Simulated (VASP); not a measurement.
# AlGa2As3 (P3m1) in VASP: single point with PBE

Aim: the single point of AlGa2As3 with PBE.

Everything below comes from runs of VASP 6.6.1. Logs are shortened: lines on timing, memory, paths and dates and some standing lists are left out, and cuts for length are marked.

**1. The cell of the first run**

The structure is trigonal, space group P3m1 (No. 156). Conventional cell: a = 4.059 Å, b = 4.059 Å, c = 9.940 Å, α = 90.00°, β = 90.00°, γ = 120.00°. Al (site symmetry 3m) has 4 As at 2.48 Å within 3.3 Å. Within 3.3 Å of Ga (site symmetry 3m) lie 4 As at 2.49 Å. Ga (site symmetry 3m) has 4 As at 2.48 to 2.49 Å within 3.3 Å. As (site symmetry 3m) has 3 Al at 2.48 Å and 1 Ga at 2.49 Å within 3.3 Å. As (site symmetry 3m) has 4 Ga at 2.48 to 2.49 Å within 3.3 Å. Within 3.3 Å of As (site symmetry 3m) lie 1 Al at 2.48 Å and 3 Ga at 2.49 Å.

**2. Single point, PBE**

Input file POSCAR:

```
AlGa2As3
1.0
    4.0590980487      0.0000000000      0.0000000000
   -2.0295490244      3.5152820266      0.0000000000
    0.0000000000      0.0000000000      9.9397765414
Al Ga As
1 2 3
Direct
    0.0000000000      0.0000000000      0.9995024143
    0.3333333333      0.6666666667      0.6668940676
    0.6666666667      0.3333333333      0.3333963984
    0.3333333333      0.6666666667      0.9176312279
    0.6666666667      0.3333333333      0.5833111936
    0.0000000000      0.0000000000      0.2492646981
```

Input file INCAR.step1:

```
SYSTEM = AlGa2As3
PREC     = Accurate       ! precision mode
ENCUT    = 520            ! plane-wave cutoff, eV
EDIFF    = 1E-6           ! SCF threshold, eV
ISMEAR   = 0              ! smearing method
SIGMA    = 0.02           ! smearing width, eV
LREAL    = .False.        ! projectors in reciprocal space
LASPH    = .True.         ! aspherical terms in the spheres
NELM     = 60             ! most SCF steps
ALGO     = Normal         ! electronic algorithm
ISIF     = 2              ! what is computed and relaxed
LWAVE    = .False.        ! write WAVECAR
LCHARG   = .True.         ! write CHGCAR
GGA      = PE             ! functional
NBANDS   = 31             ! bands
```

Input file KPOINTS.step1:

```
Automatic mesh
0
Gamma
  12 12 4
  0 0 0
```

Input file INCAR.step2:

```
SYSTEM = AlGa2As3
PREC     = Accurate       ! precision mode
ENCUT    = 520            ! plane-wave cutoff, eV
EDIFF    = 1E-6           ! SCF threshold, eV
ISMEAR   = -5             ! smearing method
SIGMA    = 0.02           ! smearing width, eV
LREAL    = .False.        ! projectors in reciprocal space
LASPH    = .True.         ! aspherical terms in the spheres
NELM     = 60             ! most SCF steps
ALGO     = Normal         ! electronic algorithm
ISIF     = 2              ! what is computed and relaxed
LWAVE    = .False.        ! write WAVECAR
LCHARG   = .False.        ! write CHGCAR
GGA      = PE             ! functional
LORBIT   = 11             ! projections on sites
NBANDS   = 31             ! bands
NEDOS    = 2001           ! points of the DOS
ICHARG   = 11             ! starting density
```

Input file KPOINTS.step2:

```
Automatic mesh
0
Gamma
  18 18 6
  0 0 0
```

Potentials or basis: VASP PAW PBE potentials, release 64 (Al, Ga_d, As).

Command:

```bash
$ cat potpaw_PBE.64/Al/POTCAR potpaw_PBE.64/Ga_d/POTCAR potpaw_PBE.64/As/POTCAR > POTCAR
$ cp INCAR.step1 INCAR
$ cp KPOINTS.step1 KPOINTS
$ mpirun -np 1 vasp_std > vasp.out
$ cp INCAR.step2 INCAR
$ cp KPOINTS.step2 KPOINTS
$ mpirun -np 1 vasp_std > vasp.out
```

OUTCAR:

```text
SYSTEM = AlGa2As3
   PREC = Accurate
   ENCUT = 520
   EDIFF = 1E-6
   ISMEAR = -5
   LREAL = .False.
   LASPH = .True.
   NELM = 60
   ISIF = 2
   GGA = PE
   LORBIT = 11
   ICHARG = 11

 ion  position               nearest neighbor table
   1  0.000  0.000  1.000-   4 2.48   4 2.48   4 2.48   6 2.48
   2  0.333  0.667  0.667-   5 2.49   5 2.49   5 2.49   4 2.49
   3  0.667  0.333  0.333-   5 2.48   6 2.49   6 2.49   6 2.49
   4  0.333  0.667  0.918-   1 2.48   1 2.48   1 2.48   2 2.49
   5  0.667  0.333  0.583-   3 2.48   2 2.49   2 2.49   2 2.49
   6  0.000  0.000  0.249-   1 2.48   3 2.49   3 2.49   3 2.49

  LATTYP: Found a hexagonal cell.
 ALAT       =     4.0590980487
 C/A-ratio  =     2.4487648296

  Lattice vectors:

 A1 = (   4.0590980487,   0.0000000000,   0.0000000000)
 A2 = (  -2.0295490244,   3.5152820266,   0.0000000000)
 A3 = (   0.0000000000,   0.0000000000,   9.9397765414)

Analysis of symmetry for initial positions (statically):
=====================================================================
 Subroutine PRICEL returns:
 Original cell was already a primitive cell.

 Routine SETGRP: Setting up the symmetry group for a
 hexagonal supercell.

 Subroutine GETGRP returns: Found  6 space group operations
 (whereof  6 operations were pure point group operations)
 out of a pool of 24 trial point group operations.

The static configuration has the point symmetry C_3v.

Analysis of symmetry for dynamics (positions and initial velocities):
=====================================================================
 Subroutine PRICEL returns:
 Original cell was already a primitive cell.

 Routine SETGRP: Setting up the symmetry group for a
 hexagonal supercell.

 Subroutine GETGRP returns: Found  6 space group operations
 (whereof  6 operations were pure point group operations)
 out of a pool of 24 trial point group operations.

The dynamic configuration has the point symmetry C_3v.

 Subroutine INISYM returns: Found  6 space group operations
 (whereof  6 operations are pure point group operations),
 and found     1 'primitive' translations

----------------------------------------------------------------------------------------

                                     Primitive cell

  volume of cell :     141.8294

  direct lattice vectors                    reciprocal lattice vectors
     4.059098049  0.000000000  0.000000000     0.246360149  0.142236098  0.000000000
    -2.029549024  3.515282027  0.000000000     0.000000000  0.284472197  0.000000000
     0.000000000  0.000000000  9.939776541     0.000000000  0.000000000  0.100605883

  length of vectors
     4.059098049  4.059098049  9.939776541     0.284472197  0.284472197  0.100605883

  position of ions in fractional coordinates (direct lattice)
     0.000000000  0.000000000  0.999502414
     0.333333333  0.666666667  0.666894068
     0.666666667  0.333333333  0.333396398
     0.333333333  0.666666667  0.917631228
     0.666666667  0.333333333  0.583311194
     0.000000000  0.000000000  0.249264698

  ion indices of the primitive-cell ions
   primitive index   ion index
                 1           1
                 2           2
                 3           3
                 4           4
                 5           5
                 6           6

----------------------------------------------------------------------------------------

 KPOINTS: Automatic mesh

Automatic generation of k-mesh.
 Grid dimensions read from file:
 generate k-points for:   18   18    6

 Generating k-lattice:

  Cartesian coordinates                     Fractional coordinates (reciprocal lattice)
     0.013686675  0.007902005  0.000000000     0.055555556  0.000000000  0.000000000
     0.000000000  0.015804011  0.000000000     0.000000000  0.055555556  0.000000000
     0.000000000  0.000000000  0.016767647     0.000000000  0.000000000  0.166666667

  Length of vectors
     0.015804011  0.015804011  0.016767647

  Shift w.r.t. Gamma in fractional coordinates (k-lattice)
     0.000000000  0.000000000  0.000000000

 TETIRR: Found   2825 inequivalent tetrahedra from    11664

 Subroutine IBZKPT returns following result:
 ===========================================

 Found    202 irreducible k-points:

 Following reciprocal coordinates:
            Coordinates               Weight
  0.000000  0.000000  0.000000      1.000000
  0.055556  0.000000  0.000000      6.000000
  0.111111  0.000000  0.000000      6.000000
  0.166667  0.000000  0.000000      6.000000
  0.222222  0.000000  0.000000      6.000000
  0.277778  0.000000  0.000000      6.000000
[... 16 lines left out ...]
  0.333333  0.111111  0.000000     12.000000
  0.388889  0.111111  0.000000     12.000000
 [... further k-points ...]
   k-points           NKPTS =    202   k-points in BZ     NKDIM =    202   number of bands    NBANDS=     31
   number of dos      NEDOS =   2001   number of ions     NIONS =      6
   total plane-waves  NPLWV =  72000
   dimension x,y,z NGX =    30 NGY =   30 NGZ =   80
   dimension x,y,z NGXF=    60 NGYF=   60 NGZF=  160
   ions per type =               1   2   3
   NGX,Y,Z   is equivalent  to a cutoff of  12.29, 12.29, 13.38 a.u.
   NGXF,Y,Z  is equivalent  to a cutoff of  24.57, 24.57, 26.76 a.u.
 SYSTEM =  AlGa2As3
   PREC   = accura    normal or accurate (medium, high low for compatibility)
   ISTART =      0    job   : 0-new  1-cont  2-samecut
   ICHARG =     11    charge: 1-file 2-atom 10-const
   ISPIN  =      1    spin polarized calculation?
   LNONCOLLINEAR =      F non collinear calculations
   LSORBIT =      F    spin-orbit coupling
   LASPH  =      T    aspherical Exc in radial PAW
   ENCUT  =  520.0 eV  38.22 Ry    6.18 a.u.   7.55  7.55 18.48*2*pi/ulx,y,z
   NELM   =     60;   NELMIN=  2; NELMDL=  0     # of ELM steps
   EDIFF  = 0.1E-05   stopping-criterion for ELM
   LREAL  =      F    real-space projection
   EDIFFG = 0.1E-04   stopping-criterion for IOM
   NSW    =      0    number of steps for IOM
   IBRION =     -1    ionic relax: 0-MD 1-quasi-New 2-CG
   NFREE  =      0    steps in history (QN), initial steepest desc. (CG)
   ISIF   =      2    stress and relaxation
   ISYM   =      2    0-nonsym 1-usesym 2-fastsym
   POTIM  = 0.5000    time-step for ionic-motion
   TEBEG  =    0.0;   TEEND  =   0.0 temperature during run
   PSTRESS=    0.0 pullay stress
   NELECT =      44.0000    total number of electrons
   NUPDOWN=      -1.0000    fix difference up-down
   EMIN   =  10.00;   EMAX   =-10.00  energy-range for DOS
   EFERMI =   0.00;   METHOD = LEGACY
   ISMEAR =    -5;   SIGMA  =   0.02  broadening in eV -4-tet -1-fermi 0-gaus
   EFERMI_NEDOS =   21; number of points for ismear=-14 and -15
   IALGO  =     38    algorithm
   IMIX   =      4    mixing-type and parameters
     AMIX     =   0.40;   BMIX     =  1.00
     AMIX_MAG =   1.60;   BMIX_MAG =  1.00
  volume/ion in A,a.u.               =      23.64       159.52
  Fermi-wavevector in a.u.,A,eV,Ry     =   1.108248  2.094285 16.710860  1.228214
  Thomas-Fermi vector in A             =   2.244773
   LORBIT       =     11    0 simple, 1 ext, 2 COOP (PROOUT), +10 PAW based schemes
   GGA     = PE    functional components
   LHFCALC =     F    Hartree Fock is set to
   AEXX    =    0.0000 exact exchange contribution
   IVDW    =     0    specifies the selected vdW correction
   LEPSILON=     F    determine dielectric tensor
   LRPA    =     F    only Hartree local field effects (RPA)
 non-spin polarized calculation
 Fermi weights with tetrahedron method with Bloechl corrections
  energy-cutoff  :      520.00
  volume of cell :      141.83
 maximum number of plane-waves:      3856

 number of electron      43.9999984 magnetization

 Free energy of the ion-electron system (eV)
  ---------------------------------------------------
  ext. energy  EPLUGINS =         0.00000000
  ---------------------------------------------------
  free energy    TOTEN  =       -25.92668882 eV

  energy without entropy =      -25.92668882  energy(sigma->0) =      -25.92668882

 E-fermi :   3.5482     XC(G=0):  -9.2177

 val. band max:        3.5409421156   @ k =   0.0000   0.0000   0.0000
 cond. band min:       4.0731502600   @ k =   0.0000   0.0000   0.0000
 fundamental gap:      0.5322081444
 Fermi energy:         3.5481537351

 k-point     1 :       0.0000    0.0000    0.0000
  band No.  band energies     occupation
      1     -11.1250      2.00000
      2     -11.0909      2.00000
      3     -11.0719      2.00000
      4     -11.0719      2.00000
      5     -11.0602      2.00000
      6     -11.0602      2.00000
[... 23 lines left out ...]
     30       8.1239      0.00000
     31       8.3231      0.00000

 k-point     2 :       0.0556    0.0000    0.0000
  band No.  band energies     occupation
      1     -11.1257      2.00000
      2     -11.0912      2.00000
      3     -11.0727      2.00000
      4     -11.0712      2.00000
      5     -11.0600      2.00000
      6     -11.0594      2.00000
[... 23 lines left out ...]
     30       8.1527      0.00000
     31       8.3091      0.00000

 k-point     3 :       0.1111    0.0000    0.0000
  band No.  band energies     occupation
      1     -11.1278      2.00000
      2     -11.0924      2.00000
      3     -11.0751      2.00000
      4     -11.0693      2.00000
      5     -11.0591      2.00000
      6     -11.0573      2.00000
[... 703 lines left out ...]
     30       9.7322      0.00000
     31       9.8270      0.00000

 k-point    24 :       0.3889    0.1111    0.0000
  band No.  band energies     occupation
      1     -11.1563      2.00000
      2     -11.1238      2.00000
      3     -11.0733      2.00000
      4     -11.0540      2.00000
      5     -11.0437      2.00000
      6     -11.0400      2.00000
[... 23 lines left out ...]
     30       9.7580      0.00000
     31      10.1816      0.00000

 [... further k-points ...]

------------------------ aborting loop because EDIFF is reached ----------------------------------------

  FORCE on cell =-STRESS in cart. coord.  units (eV):
  Direction    XX          YY          ZZ          XY          YZ          ZX
  --------------------------------------------------------------------------------------
  -------------------------------------------------------------------------------------
  Total        0.0404569      0.0404569      0.0518580     -0.0000000      0.0000000      0.0000000
  in kB        0.4570215      0.4570215      0.5858149     -0.0000000      0.0000000      0.0000000
  external PRESSURE =       0.4999526 kB  Pullay stress =       0.0000000 kB

 VOLUME and BASIS-vectors are now :
 -----------------------------------------------------------------------------
  energy-cutoff  :      520.00
  volume of cell :      141.83
      direct lattice vectors                 reciprocal lattice vectors
     4.059098049  0.000000000  0.000000000     0.246360149  0.142236098  0.000000000
    -2.029549024  3.515282027  0.000000000     0.000000000  0.284472197  0.000000000
     0.000000000  0.000000000  9.939776541     0.000000000  0.000000000  0.100605883

 POSITION                                       TOTAL-FORCE (eV/Angst)
 -----------------------------------------------------------------------------------
      0.00000      0.00000      9.93483         0.000000     -0.000000     -0.000699
     -0.00000      2.34352      6.62878         0.000000     -0.000000     -0.002888
      2.02955      1.17176      3.31389        -0.000000      0.000000     -0.002205
     -0.00000      2.34352      9.12105         0.000000     -0.000000      0.005028
      2.02955      1.17176      5.79798         0.000000     -0.000000      0.002080
      0.00000      0.00000      2.47764         0.000000     -0.000000     -0.001316
 -----------------------------------------------------------------------------------
    total drift:                                0.000137     -0.000081      0.000581

  FREE ENERGIE OF THE ION-ELECTRON SYSTEM (eV)
  ---------------------------------------------------
  free  energy   TOTEN  =       -25.9266888155 eV

  energy  without entropy=      -25.9266888155  energy(sigma->0) =      -25.92668882

 total charge

# of ion       s       p       d       tot
------------------------------------------
    1        0.406   0.357   0.000   0.763
    2        0.882   0.753   9.986  11.621
    3        0.882   0.754   9.986  11.622
    4        1.199   1.632   0.024   2.856
    5        1.213   1.565   0.028   2.807
    6        1.209   1.586   0.027   2.822
--------------------------------------------------
tot          5.792   6.647  20.051  32.490
```

Run time: 6.6 min. Hardware: 1 thread of Intel Xeon 6975P-C (Granite Rapids), shared host; peak memory 0.83 GiB.

Results:

- Valence electrons inside the program's atomic spheres: Al 0.76; Ga 11.62; As 2.86, 2.81, 2.82
